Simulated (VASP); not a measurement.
Here is a VASP 6.6.1 calculation.

File INCAR:

```
ALGO     = Normal         # electronic algorithm
EDIFF    = 1E-8           # SCF threshold, eV
ENCUT    = 520            # plane-wave cutoff, eV
GGA      = PE             # functional
ISIF     = 2              # what is computed and relaxed
ISMEAR   = -1             # smearing method
LASPH    = True           # aspherical terms in the spheres
LCHARG   = False          # write CHGCAR
LEFG     = True         
LREAL    = False          # projectors in reciprocal space
LWAVE    = False          # write WAVECAR
NBANDS   = 11             # bands
NELM     = 80             # most SCF steps
PREC     = Accurate       # precision mode
SIGMA    = 0.08           # smearing width, eV
```

File KPOINTS:

```
k-points
0
Gamma
  16 16 16
```

The input POSCAR:

```
Hf
1.0
   -1.8083841133      1.8083841133      1.8083841133
    1.8083841133     -1.8083841133      1.8083841133
    1.8083841133      1.8083841133     -1.8083841133
Hf
1
Direct
    0.0000000000      0.0000000000      0.0000000000
```

Potentials or basis: VASP PAW PBE potentials, release 64 (Hf_pv).

Run with:

```console
$ cat potpaw_PBE.64/Hf_pv/POTCAR > POTCAR
$ mpirun -np 1 vasp_std > vasp.out
```

(1) Predict the band gap on the k mesh.

(2) What does it give for the pressure?

Answers

(1) zero (band 5 reaches 5.69 eV, above the bottom of band 6 at 3.51 eV).

(2) -5.6 GPa.

Caveat: without QUAD_EFG the Cq values of the log hold for a quadrupole moment of 1 mb, not for the nuclei; spin-orbit coupling is left out, which moves the levels of the heavy elements.

Time and hardware: the VASP run behind this took 27 s (wall time) on one MPI rank of Intel Xeon 6975P-C. The host was shared with other jobs.
